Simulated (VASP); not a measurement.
Runs of VASP 6.6.1 on Ge2Sb2Te5. The structure is that of space group P-3m1 (No. 164), or close to it. The cells are those of the table. 

| cell | gap on the mesh (eV) | pressure (GPa) | largest force (eV/Å) |
| --- | --- | --- | --- |
| a = 4.023, b = 4.023, c = 18.149 Å, angles 90.0, 90.0, 120.0°, 9 atoms | none | 6.6 | 0.75 |
| a = 4.275, b = 4.275, c = 16.076 Å, angles 90.0, 90.0, 120.0°, 9 atoms | none | (a) | 0.90 |
| a = 4.664, b = 4.664, c = 17.538 Å, angles 90.0, 90.0, 120.0°, 9 atoms | none | -5.0 | 0.46 |
| a = 4.189, b = 4.189, c = 16.739 Å, angles 90.0, 90.0, 120.0°, 9 atoms | none | 6.5 | 0.89 |

Alike in all rows: task single point; level PBE; potentials or basis VASP PAW PBE potentials, release 64 (Ge_d, Sb, Te); no spin polarisation; k mesh 12 × 12 × 2; cutoff (eV) 520; smearing gaussian 0.03 eV.

Problem. Fill in the values left out.

Solution. (a) 6.2.

Caveats: spin-orbit coupling is left out, which moves the levels of the heavy elements; this functional lacks dispersion, which binds layers or chains, so the pressure and a relaxed spacing across them are unreliable; the cell stands under pressure (at least some runs); the cell stands under tension (at least some runs).

A k mesh can miss the band edges, and the runs leave out spin-orbit coupling on Ge, Sb, Te.

A gap of «none» marks levels without a gap at the run's occupations.

Time and hardware: 4 timed runs behind this (PBE single point; inputs of 9 atoms) took 6.2 to 18 min of wall time each, on one MPI rank of AMD EPYC 7R13 (Zen 3) or AMD EPYC 9R45 (Zen 5). Launch command: `mpirun -np 1 vasp_std > vasp.out`. The hosts were shared with other jobs.
